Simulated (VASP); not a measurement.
# Si3N4 (P6_3/m) in VASP: single point with PBE

Aim: the single point of Si3N4 with PBE.

Everything below comes from runs of VASP 6.6.1. Logs are shortened: lines on timing, memory, paths and dates and some standing lists are left out, and cuts for length are marked.

### 1 The cell of the first run

The structure is hexagonal, space group P6_3/m (No. 176). Conventional cell: a = 7.668 Å, b = 7.668 Å, c = 2.928 Å, α = 90.00°, β = 90.00°, γ = 120.00°. Within 2.3 Å of Si (site symmetry m) lie 4 N at 1.74 to 1.75 Å. Within 2.3 Å of N (site symmetry m) lie 3 Si at 1.75 Å. Within 2.3 Å of N (site symmetry -6) lie 3 Si at 1.74 Å.

### 2 Single point, PBE

Input file INCAR:

```
PREC     = Accurate       # precision mode
ENCUT    = 600            # plane-wave cutoff, eV
EDIFF    = 1E-6           # SCF threshold, eV
ISMEAR   = 0              # smearing method
SIGMA    = 0.02           # smearing width, eV
LREAL    = F              # projectors in reciprocal space
LASPH    = T              # aspherical terms in the spheres
NELM     = 120            # most SCF steps
ALGO     = Normal         # electronic algorithm
ISIF     = 2              # what is computed and relaxed
LWAVE    = F              # write WAVECAR
LCHARG   = F              # write CHGCAR
GGA      = PE             # functional
NBANDS   = 45             # bands
GGA_COMPAT= F
```

Input file KPOINTS:

```
Automatic mesh
0
Gamma
  6 6 8
```

Input file POSCAR:

```
Si3N4
1.0
    7.6683512602      0.0000000000      0.0000000000
   -3.8341756301      6.6409869965      0.0000000000
    0.0000000000      0.0000000000      2.9276703220
Si N
6 8
Direct
    0.7688580858      0.1749719043      0.2500000000
    0.5938861815      0.7688580858      0.7500000000
    0.8250280957      0.5938861815      0.2500000000
    0.2311419142      0.8250280957      0.7500000000
    0.4061138185      0.2311419142      0.2500000000
    0.1749719043      0.4061138185      0.7500000000
    0.0307779704      0.3299981287      0.2500000000
    0.7007798417      0.0307779704      0.7500000000
    0.6700018713      0.7007798417      0.2500000000
    0.9692220296      0.6700018713      0.7500000000
    0.2992201583      0.9692220296      0.2500000000
    0.3299981287      0.2992201583      0.7500000000
    0.6666666667      0.3333333333      0.2500000000
    0.3333333333      0.6666666667      0.7500000000
```

Potentials or basis: VASP PAW PBE potentials, release 64 (Si, N).

Started as:

```bash
cat potpaw_PBE.64/Si/POTCAR potpaw_PBE.64/N/POTCAR > POTCAR
mpirun -np 1 vasp_std > vasp.out
```

OUTCAR:

```text
PREC = Accurate
   ENCUT = 600
   EDIFF = 1E-6
   ISMEAR = 0
   LREAL = F
   LASPH = T
   NELM = 120
   ISIF = 2
   GGA = PE

 ion  position               nearest neighbor table
   1  0.769  0.175  0.250-  13 1.74   7 1.75   8 1.75   8 1.75   5 3.02   3 3.02   6 3.08   6 3.08
                             2 3.08   2 3.08
   2  0.594  0.769  0.750-  14 1.74   8 1.75   9 1.75   9 1.75   4 3.02   6 3.02   3 3.08   3 3.08
                             1 3.08   1 3.08
   3  0.825  0.594  0.250-  13 1.74   9 1.75  10 1.75  10 1.75   5 3.02   1 3.02   2 3.08   2 3.08
                             4 3.08   4 3.08
   4  0.231  0.825  0.750-  14 1.74  10 1.75  11 1.75  11 1.75   2 3.02   6 3.02   3 3.08   3 3.08
                             5 3.08   5 3.08
   5  0.406  0.231  0.250-  13 1.74  11 1.75  12 1.75  12 1.75   1 3.02   3 3.02   6 3.08   6 3.08
                             4 3.08   4 3.08
   6  0.175  0.406  0.750-  14 1.74  12 1.75   7 1.75   7 1.75   2 3.02   4 3.02   5 3.08   5 3.08
                             1 3.08   1 3.08
   7  0.031  0.330  0.250-   1 1.75   6 1.75   6 1.75
   8  0.701  0.031  0.750-   2 1.75   1 1.75   1 1.75
   9  0.670  0.701  0.250-   3 1.75   2 1.75   2 1.75
  10  0.969  0.670  0.750-   4 1.75   3 1.75   3 1.75
  11  0.299  0.969  0.250-   5 1.75   4 1.75   4 1.75
  12  0.330  0.299  0.750-   6 1.75   5 1.75   5 1.75
  13  0.667  0.333  0.250-   1 1.74   3 1.74   5 1.74
  14  0.333  0.667  0.750-   4 1.74   6 1.74   2 1.74

  LATTYP: Found a hexagonal cell.
 ALAT       =     7.6683512602
 C/A-ratio  =     0.3817861523

  Lattice vectors:

 A1 = (   7.6683512602,   0.0000000000,   0.0000000000)
 A2 = (  -3.8341756301,   6.6409869965,   0.0000000000)
 A3 = (   0.0000000000,   0.0000000000,   2.9276703220)

Analysis of symmetry for initial positions (statically):
=====================================================================
 Subroutine PRICEL returns:
 Original cell was already a primitive cell.

 Routine SETGRP: Setting up the symmetry group for a
 hexagonal supercell.

 Subroutine GETGRP returns: Found 12 space group operations
 (whereof  6 operations were pure point group operations)
 out of a pool of 24 trial point group operations.

The static configuration has the point symmetry S_6 .
 The point group associated with its full space group is C_6h.

Analysis of symmetry for dynamics (positions and initial velocities):
=====================================================================
 Subroutine PRICEL returns:
 Original cell was already a primitive cell.

 Routine SETGRP: Setting up the symmetry group for a
 hexagonal supercell.

 Subroutine GETGRP returns: Found 12 space group operations
 (whereof  6 operations were pure point group operations)
 out of a pool of 24 trial point group operations.

The dynamic configuration has the point symmetry S_6 .
 The point group associated with its full space group is C_6h.

 Subroutine INISYM returns: Found 12 space group operations
 (whereof  6 operations are pure point group operations),
 and found     1 'primitive' translations

----------------------------------------------------------------------------------------

                                     Primitive cell

  volume of cell :     149.0928

  direct lattice vectors                    reciprocal lattice vectors
     7.668351260  0.000000000  0.000000000     0.130406129  0.075290013  0.000000000
    -3.834175630  6.640986996  0.000000000     0.000000000  0.150580027  0.000000000
     0.000000000  0.000000000  2.927670322     0.000000000  0.000000000  0.341568514

  length of vectors
     7.668351260  7.668351260  2.927670322     0.150580027  0.150580027  0.341568514

  position of ions in fractional coordinates (direct lattice)
     0.768858086  0.174971904  0.250000000
     0.593886181  0.768858086  0.750000000
     0.825028096  0.593886181  0.250000000
     0.231141914  0.825028096  0.750000000
     0.406113819  0.231141914  0.250000000
     0.174971904  0.406113819  0.750000000
     0.030777970  0.329998129  0.250000000
     0.700779842  0.030777970  0.750000000
[... 35 lines left out ...]
     0.021734355  0.012548336  0.000000000     0.166666667  0.000000000  0.000000000
     0.000000000  0.025096671  0.000000000     0.000000000  0.166666667  0.000000000
     0.000000000  0.000000000  0.042696064     0.000000000  0.000000000  0.125000000

  Length of vectors
     0.025096671  0.025096671  0.042696064

  Shift w.r.t. Gamma in fractional coordinates (k-lattice)
     0.000000000  0.000000000  0.000000000

 Subroutine IBZKPT returns following result:
 ===========================================

 Found     40 irreducible k-points:

 Following reciprocal coordinates:
            Coordinates               Weight
  0.000000  0.000000  0.000000      1.000000
  0.166667  0.000000  0.000000      6.000000
  0.333333  0.000000  0.000000      6.000000
  0.500000  0.000000  0.000000      3.000000
  0.166667  0.166667  0.000000      6.000000
  0.333333  0.166667  0.000000      6.000000
[... 16 lines left out ...]
 -0.333333  0.500000 -0.250000     12.000000
  0.333333  0.333333  0.250000      4.000000
 [... further k-points ...]
   k-points           NKPTS =     40   k-points in BZ     NKDIM =     40   number of bands    NBANDS=     45
   number of dos      NEDOS =    301   number of ions     NIONS =     14
   total plane-waves  NPLWV =  98304
   dimension x,y,z NGX =    64 NGY =   64 NGZ =   24
   dimension x,y,z NGXF=   128 NGYF=  128 NGZF=   48
   ions per type =               6   8
   NGX,Y,Z   is equivalent  to a cutoff of  13.87, 13.87, 13.63 a.u.
   NGXF,Y,Z  is equivalent  to a cutoff of  27.75, 27.75, 27.26 a.u.
 SYSTEM =  unknown system
   PREC   = accura    normal or accurate (medium, high low for compatibility)
   ISTART =      0    job   : 0-new  1-cont  2-samecut
   ICHARG =      2    charge: 1-file 2-atom 10-const
   ISPIN  =      1    spin polarized calculation?
   LNONCOLLINEAR =      F non collinear calculations
   LSORBIT =      F    spin-orbit coupling
   LASPH  =      T    aspherical Exc in radial PAW
   ENCUT  =  600.0 eV  44.10 Ry    6.64 a.u.  15.32 15.32  5.85*2*pi/ulx,y,z
   NELM   =    120;   NELMIN=  2; NELMDL= -5     # of ELM steps
   EDIFF  = 0.1E-05   stopping-criterion for ELM
   LREAL  =      F    real-space projection
   EDIFFG = 0.1E-04   stopping-criterion for IOM
   NSW    =      0    number of steps for IOM
   IBRION =     -1    ionic relax: 0-MD 1-quasi-New 2-CG
   NFREE  =      0    steps in history (QN), initial steepest desc. (CG)
   ISIF   =      2    stress and relaxation
   ISYM   =      2    0-nonsym 1-usesym 2-fastsym
   POTIM  = 0.5000    time-step for ionic-motion
   TEBEG  =    0.0;   TEEND  =   0.0 temperature during run
   PSTRESS=    0.0 pullay stress
   NELECT =      64.0000    total number of electrons
   NUPDOWN=      -1.0000    fix difference up-down
   EMIN   =  10.00;   EMAX   =-10.00  energy-range for DOS
   EFERMI =   0.00;   METHOD = LEGACY
   ISMEAR =     0;   SIGMA  =   0.02  broadening in eV -4-tet -1-fermi 0-gaus
   EFERMI_NEDOS =   21; number of points for ismear=-14 and -15
   IALGO  =     38    algorithm
   IMIX   =      4    mixing-type and parameters
     AMIX     =   0.40;   BMIX     =  1.00
     AMIX_MAG =   1.60;   BMIX_MAG =  1.00
  volume/ion in A,a.u.               =      10.65        71.87
  Fermi-wavevector in a.u.,A,eV,Ry     =   1.234950  2.333716 20.750251  1.525100
  Thomas-Fermi vector in A             =   2.369619
   LORBIT       =      0    0 simple, 1 ext, 2 COOP (PROOUT), +10 PAW based schemes
   GGA     = PE    functional components
   LHFCALC =     F    Hartree Fock is set to
   AEXX    =    0.0000 exact exchange contribution
   IVDW    =     0    specifies the selected vdW correction
   LEPSILON=     F    determine dielectric tensor
   LRPA    =     F    only Hartree local field effects (RPA)
 non-spin polarized calculation
 Gauss-broadening in eV      SIGMA  =   0.02
  energy-cutoff  :      600.00
  volume of cell :      149.09
 maximum number of plane-waves:      5003
 NGX is ok and might be reduce to    64

 number of electron      63.9999994 magnetization

 Free energy of the ion-electron system (eV)
  ---------------------------------------------------
  ext. energy  EPLUGINS =         0.00000000
  ---------------------------------------------------
  free energy    TOTEN  =      -114.55504320 eV

  energy without entropy =     -114.55504320  energy(sigma->0) =     -114.55504320

 E-fermi :   6.6142     XC(G=0): -10.7011

 val. band max:        6.5061651013   @ k =   0.0000   0.0000   0.1250
 cond. band min:      10.7649458436   @ k =   0.0000   0.0000   0.0000
 fundamental gap:      4.2587807423
 Fermi energy:         6.6142057670

 k-point     1 :       0.0000    0.0000    0.0000
  band No.  band energies     occupation
      1     -11.5326      2.00000
      2     -10.1175      2.00000
      3     -10.1175      2.00000
      4      -9.4874      2.00000
      5      -9.3498      2.00000
      6      -9.3498      2.00000
[... 1117 lines left out ...]
     43      14.6535      0.00000
     44      14.6535      0.00000

 [... further k-points ...]

 [bands above 44 left out]

------------------------ aborting loop because EDIFF is reached ----------------------------------------

  FORCE on cell =-STRESS in cart. coord.  units (eV):
  Direction    XX          YY          ZZ          XY          YZ          ZX
  --------------------------------------------------------------------------------------
  -------------------------------------------------------------------------------------
  Total       -0.7288169     -0.7288169     -0.7253861     -0.0000000      0.0000000      0.0000000
  in kB       -7.8319921     -7.8319921     -7.7951234     -0.0000005      0.0000000      0.0000000
  external PRESSURE =      -7.8197026 kB  Pullay stress =       0.0000000 kB

 VOLUME and BASIS-vectors are now :
 -----------------------------------------------------------------------------
  energy-cutoff  :      600.00
  volume of cell :      149.09
      direct lattice vectors                 reciprocal lattice vectors
     7.668351260  0.000000000  0.000000000     0.130406129  0.075290013  0.000000000
    -3.834175630  6.640986996  0.000000000     0.000000000  0.150580027  0.000000000
     0.000000000  0.000000000  2.927670322     0.000000000  0.000000000  0.341568514

 POSITION                                       TOTAL-FORCE (eV/Angst)
 -----------------------------------------------------------------------------------
      5.22500      1.16199      0.73192         0.003379      0.005750      0.000000
      1.60619      5.10598      2.19575        -0.003290      0.005801      0.000000
      4.04954      3.94399      0.73192        -0.006669      0.000051      0.000000
     -1.39083      5.47900      2.19575        -0.003379     -0.005750     -0.000000
      2.22798      1.53501      0.73192         0.003290     -0.005801      0.000000
     -0.21537      2.69700      2.19575         0.006669     -0.000051     -0.000000
     -1.02925      2.19151      0.73192         0.001916     -0.002157     -0.000000
      5.25582      0.20440      2.19575         0.002826      0.000581     -0.000000
      2.45090      4.65387      0.73192         0.000910      0.002738     -0.000000
      4.86343      4.44947      2.19575        -0.001916      0.002157      0.000000
     -1.42164      6.43659      0.73192        -0.002826     -0.000581      0.000000
      1.38328      1.98712      2.19575        -0.000910     -0.002738      0.000000
      3.83418      2.21366      0.73192        -0.000000     -0.000000      0.000000
     -0.00000      4.42732      2.19575        -0.000000     -0.000000     -0.000000
 -----------------------------------------------------------------------------------
    total drift:                               -0.000000     -0.000000     -0.000000

  FREE ENERGIE OF THE ION-ELECTRON SYSTEM (eV)
  ---------------------------------------------------
  free  energy   TOTEN  =      -114.5550431998 eV

  energy  without entropy=     -114.5550431998  energy(sigma->0) =     -114.55504320
```

Wall time 6.6 min (1 thread of Oxide Virtual Turin-like, shared host); peak memory 0.39 GiB.

What came out:

```
Free energy            : -114.5550 eV
Pressure               : -0.8 GPa
Largest force          : 0.007 eV/Å
Band gap on the k mesh : 4.26 eV (least direct gap 4.44 eV)
```

Forces in eV/Å, atoms in the order of the input:
```
Si   0.003  0.006  0.000
Si  -0.003  0.006  0.000
Si  -0.007  0.000  0.000
Si  -0.003 -0.006  0.000
Si   0.003 -0.006  0.000
Si   0.007  0.000  0.000
N    0.002 -0.002  0.000
N    0.003  0.001  0.000
N    0.001  0.003  0.000
N   -0.002  0.002  0.000
N   -0.003 -0.001  0.000
N   -0.001 -0.003  0.000
N    0.000  0.000  0.000
N    0.000  0.000  0.000
```

Levels at points of the mesh, in eV from the valence-band top:
| k point | band 30 | band 31 | band 32 | band 33 | band 34 | band 35 |
| --- | --- | --- | --- | --- | --- | --- |
| (0.00, 0.00, 0.00) | -0.43 | -0.38 | -0.18 | 4.26 | 4.59 | 4.78 |
| (0.50, 0.00, 0.00) | -0.75 | -0.30 | -0.23 | 4.52 | 4.62 | 4.79 |
| (0.00, 0.00, 0.50) | -1.57 | -1.29 | -1.29 | 4.65 | 4.65 | 4.65 |
| (0.50, 0.00, 0.50) | -1.45 | -1.01 | -1.01 | 4.69 | 4.69 | 5.77 |

A k mesh can miss the band edges.
